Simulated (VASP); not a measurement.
SiRu:

```
Ru Si
1.0
     2.93544    0.00000    0.00000
     0.00000    2.93544    0.00000
     0.00000    0.00000    2.93544
Ru Si
1 1
Cartesian
  0.0000 0.0000 0.0000
  1.4677 1.4677 1.4677
```

Base run:

| Property | Result |
| --- | --- |
| Program | VASP 6.6.1 |
| Functional | LDA |
| Potentials or basis | VASP PAW LDA potentials, release 64 (Ru_pv, Si) |
| Cutoff | 500 eV |
| k mesh | 9 × 9 × 9 |
| Occupations | fermi-dirac, width 0.05 eV |
| Spin | no spin polarisation |

Its results: band gap on the k mesh zero (bands 9 and 10 overlap by 0.28 eV); pressure -10.5 GPa.

Problem. The run is repeated on the same cell with these changes: functional from LDA to PBEsol; potentials or basis from VASP PAW LDA potentials, release 64 (Ru_pv, Si) to VASP PAW PBE potentials, release 64 (Ru_pv, Si). What comes out?

Solution. Band gap on the k mesh zero (bands 9 and 10 overlap by 0.30 eV); pressure -6.4 GPa.

Caveats: the cell stands under tension; the PAW data sets were made with another functional, which shifts forces and pressure a little (at least some runs).

Wall times with 2 atoms in the input: LDA single point, 13 s; PBEsol single point, 15 s. They ran on one MPI rank of AMD EPYC 7R43 (Zen 3). Launch command: `mpirun -np 1 vasp_std > vasp.out`. Each time covers all that its run computed. The hosts were shared, so the times are rough.
